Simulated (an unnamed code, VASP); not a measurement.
**LaZn2Re2 in VASP and in the unnamed code**

```
Re La Zn
1.0
     0.00000    3.86177    0.00000
     3.86177    0.00000    0.00000
     1.93088    1.93088   -6.21426
Re La Zn
2 1 2
Direct
  0.75000 0.25000 0.50000
  0.25000 0.75000 0.50000
  0.00000 0.00000 0.00000
  0.39568 0.39568 0.20864
  0.60432 0.60432 0.79136
```

Alike in both runs: functional PBE; k mesh 5 × 5 × 5; no spin polarisation.

The unnamed code relaxed the structure, and its values are those at the end. VASP's run is a single point on that final structure, the one shown.

```csv
,VASP,unnamed code
version,VASP 6.6.1,unnamed code
potentials or method,"VASP PAW PBE potentials, release 64 (Re, La, Zn)",PAW plane waves
plane-wave cutoff (eV),600,420
occupations,"fermi-dirac, width 0.1 eV",fermi-dirac
valence electrons in the cell,49,65
```

|  | VASP | unnamed code | unnamed code less VASP |
| --- | --- | --- | --- |
| gap on the k mesh at the Fermi level (eV) | none | none | - |
| pressure (GPa) | 0.0 | 0.0 | +0.06 |

A gap of «none» marks a metal or a gap that the smearing closes. VASP's potentials hold 49 valence electrons a cell and the unnamed code's 65, so a difference there can come from the potentials and not from the codes.

Spin-orbit coupling is off throughout.

Cost of the runs:

|  | VASP | unnamed code |
| --- | --- | --- |
| wall time | not given | 88 s |
| run on | 1 core | 1 thread |
| processor | Intel Xeon 8481C | AMD EPYC 7R43 (Zen 3) |
| launch command | `mpirun -np 1 vasp_std > vasp.out` | `dft run input.yaml --threads 1 --pin off --max-ram 2560MiB --backend cpu --events-out ev --progress --plain --runs-dir out` |

Each time is that of a single run on a shared host, so it is rough. The unnamed code's time covers its whole relaxation, of 10 steps. The unnamed code was a development build.
